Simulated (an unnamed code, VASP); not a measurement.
# TaAl3Cd in VASP and in the unnamed code

```
CELL_PARAMETERS angstrom
4.32996 0.00000 0.00000
0.00000 4.32996 0.00000
0.00000 0.00000 4.32996
ATOMIC_POSITIONS crystal
Ta 0.00000 0.00000 0.00000
Al 0.00000 0.50000 0.50000
Al 0.50000 0.00000 0.50000
Al 0.50000 0.50000 0.00000
Cd 0.50000 0.50000 0.50000
```

Alike in both runs: task relaxation of cell and atoms; functional r2SCAN; k mesh 4 × 4 × 4; occupations gaussian, width 0.1 eV; no spin polarisation.

|  | VASP | unnamed code |
| --- | --- | --- |
| version | VASP 6.6.1 | unnamed code |
| potentials or method | VASP PAW PBE potentials, release 64 (Ta_pv, Al, Cd), cutoff 600 eV | scalar-relativistic, plane waves, PAW |
| valence electrons in the cell | 32 | 42 |

|  | VASP | unnamed code | unnamed code less VASP |
| --- | --- | --- | --- |
| gap on the k mesh at the Fermi level, each at its own relaxed structure (eV) | none | none | - |
| relaxed volume (Å³/atom) | 21.78 | 21.74 | -0.039 |
| relaxed cell length with the largest relative difference (Å) | 4.776 | 4.773 | -0.0028 |

VASP's potentials were made for PBE, not for r2SCAN. A gap of «none» marks a metal or a gap that the smearing closes. VASP's potentials hold 32 valence electrons a cell and the unnamed code's 42, so a difference there can come from the potentials and not from the codes.

The k mesh is coarse, so the values compare programs but aren't converged. Spin-orbit coupling is off throughout. Noted on VASP's run: the volume moved by over 15 %.

Cost of the runs:

- unnamed code: 23 s of wall time on 1 thread of an Arm Neoverse V2, started by `dft run input.yaml --threads 1 --pin off --max-ram 2560MiB --backend cpu --events-out ev --progress --plain --runs-dir out`.

Each time is that of a single run on a host shared with other jobs, which can slow it. The unnamed code's time covers its whole relaxation, of 6 steps. The unnamed code was a development build.
